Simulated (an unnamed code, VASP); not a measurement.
NbMo7S16: VASP beside the unnamed code

```
Nb Mo S
1.0
     6.33800    0.00000    0.00000
    -3.16900    5.48887    0.00000
     0.00000    0.00000   12.32400
Nb Mo S
1 7 16
Direct
  0.16657 0.33263 0.25001
  0.16776 0.83322 0.25001
  0.66597 0.33144 0.25001
  0.66598 0.83322 0.25001
  0.33373 0.16620 0.74997
  0.33372 0.66626 0.74997
  0.83366 0.16619 0.74997
  0.83371 0.66622 0.74997
  0.16704 0.33288 0.62438
  0.16708 0.83291 0.62437
  0.66702 0.33284 0.62437
  0.66701 0.83290 0.62437
  0.33586 0.16334 0.12270
  0.33586 0.67121 0.12270
  0.82799 0.16334 0.12270
  0.83324 0.66596 0.12509
  0.16704 0.33288 0.87557
  0.16708 0.83291 0.87557
  0.66702 0.33284 0.87558
  0.66701 0.83290 0.87557
  0.33586 0.16334 0.37732
  0.33586 0.67121 0.37732
  0.82799 0.16334 0.37732
  0.83324 0.66596 0.37492
```

Alike in both runs: functional PBEsol; k mesh 3 × 3 × 2; occupations gaussian, width 0.05 eV; collinear spin; Hubbard terms Nb d U = 2.0 eV.

The unnamed code relaxed the structure, and its values are those at the end. VASP's run is a single point on that final structure, the one shown.

|  | VASP | unnamed code |
| --- | --- | --- |
| version | VASP 6.6.1 | unnamed code |
| potentials or method | VASP PAW PBE potentials, release 64 (Nb_sv, Mo_sv, S) | scalar-relativistic, plane waves, PAW |
| plane-wave cutoff (eV) | 500 | 420 |
| valence electrons in the cell | 207 | 207 |

|  | VASP | unnamed code | unnamed code less VASP |
| --- | --- | --- | --- |
| gap on the k mesh at the Fermi level (eV) | none | none | - |
| pressure (GPa) | -0.1 | -0.3 | -0.15 |
| rms of the force components (eV/Å) | 0.021 | 0.001 | -0.0204 |
| net moment per atom (μB) | 0.00 | 0.00 | 0.000 |

VASP's potentials were made for PBE, not for PBEsol. The programs project onto different local orbitals, so the same U acts differently, and such runs can settle in different states. A gap of «none» marks a metal or a gap that the smearing closes. The unnamed code's warnings: filled band counts differ across k points, seeded moment not kept, stress scf threshold loose.

The k mesh is coarse, so the values compare programs but aren't converged.

Cost of the runs:

|  | VASP | unnamed code |
| --- | --- | --- |
| wall time | not given | 141 s |
| run on | 4 cores (one MPI rank each) | 8 threads |
| processor | Intel Xeon Platinum 8488C (Sapphire Rapids) | AMD EPYC 7R43 (Zen 3) |
| launch command | `mpirun -np 4 vasp_std > vasp.out` | `dft run input.yaml --threads 8 --pin off --max-ram 16384MiB --backend cpu --events-out ev --progress --plain --runs-dir out` |

Each time is that of a single run on a shared host, so it is rough. The unnamed code's time covers its whole relaxation, of 4 steps. The unnamed code was a development build. These times show the scale of the cost.
